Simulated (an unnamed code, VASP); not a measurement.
Two plane-wave programs on Be3C2

```xyz
5
Lattice="1.5319 0.8844 4.2455 -1.5319 0.8844 4.2455 0.0000 -1.7688 4.2455" Properties=species:S:1:pos:R:3 pbc="T T T"
Be    0.0000    0.0000    0.0000
Be    0.0000    0.0000    2.9929
Be    0.0000    0.0000    9.7437
C     0.0000    0.0000    5.4540
C     0.0000    0.0000    7.2827
```

Alike in both runs: functional r2SCAN; k mesh 6 × 6 × 6; occupations gaussian, width 0.1 eV; no spin polarisation.

The unnamed code relaxed the structure, and its values are those at the end. VASP's run is a single point on that final structure, the one shown.

```csv
,VASP,unnamed code
version,VASP 6.6.1,unnamed code
potentials or method,"VASP PAW PBE potentials, release 64 (Be, C)","scalar-relativistic, plane waves, PAW"
plane-wave cutoff (eV),520,500
valence electrons in the cell,14,14
```

```csv
,VASP,unnamed code,unnamed code less VASP
gap on the k mesh at the Fermi level (eV),0.53,0.51,-0.021
least direct gap on the mesh (eV),0.59,0.58,-0.012
pressure (GPa),0.4,0.0,-0.37
rms of the force components (eV/Å),0.009,0.001,-0.0080
```

VASP's potentials were made for PBE, not for r2SCAN.

Cost of the runs:

|  | unnamed code | VASP |
| --- | --- | --- |
| wall time | 59 s | not given |
| run on | 1 thread | 1 core |
| processor | Arm Neoverse V2 | Intel Xeon Platinum 8259CL (Skylake/Cascade Lake) |
| launch command | `dft run input.yaml --threads 1 --pin off --max-ram 2560MiB --backend cpu --events-out ev --progress --plain --runs-dir out` | `mpirun -np 1 vasp_std > vasp.out` |

Each run was timed once on a shared host, so it is rough. The unnamed code's time covers its whole relaxation, of 20 steps. The unnamed code was a development build. These times show the scale of the cost.
